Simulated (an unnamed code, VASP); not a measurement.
# Two plane-wave programs on HC4

Contents of INCAR:

```
PREC = Accurate ; ENCUT = 520
EDIFF = 1E-6 ; ISMEAR = 0
SIGMA = 0.1 ; LREAL = False
LASPH = True ; NELM = 100
ALGO = Normal ; ISIF = 2
LWAVE = False ; LCHARG = False
LDIPOL = True ; IDIPOL = 3
DIPOL = 0.5 0.5 0.262 ; GGA = PE
IVDW = 12 ; NBANDS = 28
```

The input KPOINTS:

```
regular mesh
0
Gamma
  6 6 1
```

Contents of POSCAR:

```
HC4
1.0
    4.9314011428      0.0000000001      0.0000000000
   -2.4657005715      4.2707186659      0.0000000000
    0.0000000000      0.0000000000     18.0000000000
C H
8 2
Direct
    0.1666666667      0.3333333333      0.2222222222
    0.1666666667      0.8333333333      0.2222222222
    0.6666666667      0.3333333333      0.2222222222
    0.6666666667      0.8333333333      0.2222222222
    0.3333333333      0.1666666667      0.2222222222
    0.3333333333      0.6666666667      0.2222222222
    0.8333333333      0.1666666667      0.2222222222
    0.8333333333      0.6666666667      0.2222222222
    0.1840954590      0.1840961602      0.4222222222
    0.3159045410      0.3159038398      0.4222222222
```

Input for the unnamed code:

```yaml
crystal:
  lattice:
    - [4.9314011428, 1.0e-10, 0.0]
    - [-2.4657005715, 4.2707186659, 0.0]
    - [0.0, 0.0, 18.0]
  atoms:
    - { symbol: C, position: [0.1666666667, 0.3333333333, 0.2222222222] }
    - { symbol: C, position: [0.1666666667, 0.8333333333, 0.2222222222] }
    - { symbol: C, position: [0.6666666667, 0.3333333333, 0.2222222222] }
    - { symbol: C, position: [0.6666666667, 0.8333333333, 0.2222222222] }
    - { symbol: C, position: [0.3333333333, 0.1666666667, 0.2222222222] }
    - { symbol: C, position: [0.3333333333, 0.6666666667, 0.2222222222] }
    - { symbol: C, position: [0.8333333333, 0.1666666667, 0.2222222222] }
    - { symbol: C, position: [0.8333333333, 0.6666666667, 0.2222222222] }
    - { symbol: H, position: [0.184095459, 0.1840961602, 0.4222222222] }
    - { symbol: H, position: [0.315904541, 0.3159038398, 0.4222222222] }
basis:
  ecutwfc: 420
kpoints:
  mp_grid: { grid: [6, 6, 1] }
hamiltonian:
  xc: pbe
  pseudopotentials: { kind: paw, paw: { folder: soft_1 } }
  dispersion: d3bj
scf:
  occupations: { method: gaussian, width: 0.1 }
output:
  forces: true
  eigenvalues: true
efield:
  axis: 3
  dipole_correction: true
  ramp_width: 0.04
```

Alike in both runs: task single point; functional PBE; dispersion D3(BJ); k mesh 6 × 6 × 1; occupations gaussian, width 0.1 eV; no spin polarisation.

|  | VASP | unnamed code |
| --- | --- | --- |
| version | VASP 6.6.1 | unnamed code |
| potentials or method | VASP PAW PBE potentials, release 64 (C, H) | scalar-relativistic, plane waves, PAW |
| plane-wave cutoff (eV) | 520 | 420 |
| valence electrons in the cell | 34 | 34 |

|  | VASP | unnamed code | unnamed code less VASP |
| --- | --- | --- | --- |
| gap on the k mesh at the Fermi level (eV) | none | none | - |
| rms of the force components (eV/Å) | 1.262 | 1.253 | -0.0086 |

Atom by atom the forces differ by 0.009 eV/Å (rms over components). A gap of «none» marks a metal or a gap that the smearing closes. The unnamed code's warnings: structure snapped to symmetry.

Time and hardware:

|  | unnamed code | VASP |
| --- | --- | --- |
| wall time | 11 s | not given |
| run on | 1 thread | 1 core |
| processor | Arm Neoverse V2 | Intel Xeon 6975P-C (Granite Rapids) |
| launch command | `dft run input.yaml --threads 1 --pin off --max-ram 3072MiB --backend cpu --events-out ev --progress --plain --runs-dir out` | `mpirun -np 1 vasp_std > vasp.out` |

Each time is that of a single run on a shared host, so it is rough. A run may also have computed things that aren't shown. The unnamed code was a development build.
